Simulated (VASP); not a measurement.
A run of VASP 6.6.1 is set up as follows.

Contents of INCAR:

```
ALGO     = Normal         # electronic algorithm
EDIFF    = 1E-6           # SCF threshold, eV
ENCUT    = 500            # plane-wave cutoff, eV
GGA      = PE             # functional
GGA_COMPAT= False        
ISIF     = 2              # what is computed and relaxed
ISMEAR   = -1             # smearing method
LASPH    = True           # aspherical terms in the spheres
LCHARG   = True           # write CHGCAR
LELF     = True           # ELF
LREAL    = False          # projectors in reciprocal space
LVHAR    = True         
LWAVE    = False          # write WAVECAR
NBANDS   = 17             # bands
NELM     = 120            # most SCF steps
PREC     = Accurate       # precision mode
SIGMA    = 0.02           # smearing width, eV
```

The input KPOINTS:

```
k-points
0
Gamma
  8 8 8
```

POSCAR

```
TePb
1.0
    0.0000000000      3.2310000000      3.2310000000
    3.2310000000      0.0000000000      3.2310000000
    3.2310000000      3.2310000000      0.0000000000
Pb Te
1 1
Direct
    0.0000000000      0.0000000000      0.0000000000
    0.5000000000      0.5000000000      0.5000000000
```

Potentials or basis: VASP PAW PBE potentials, release 64 (Pb_d, Te).

The run is started by

```sh
$ cat potpaw_PBE.64/Pb_d/POTCAR potpaw_PBE.64/Te/POTCAR > POTCAR
$ mpirun -np 1 vasp_std > vasp.out
```

Task: What does it give for the pressure?

Result: 2.1 GPa.

Task: What does it give for the band gap on the k mesh?

Result: 0.74 eV.

Caveat: spin-orbit coupling is left out, which moves the levels of the heavy elements. A k mesh can miss the band edges.

Cost: the PBE single point behind this (2 atoms in its input) took 22 s (wall time) on one MPI rank of Intel Xeon 8481C. The host was shared, so the time is rough.
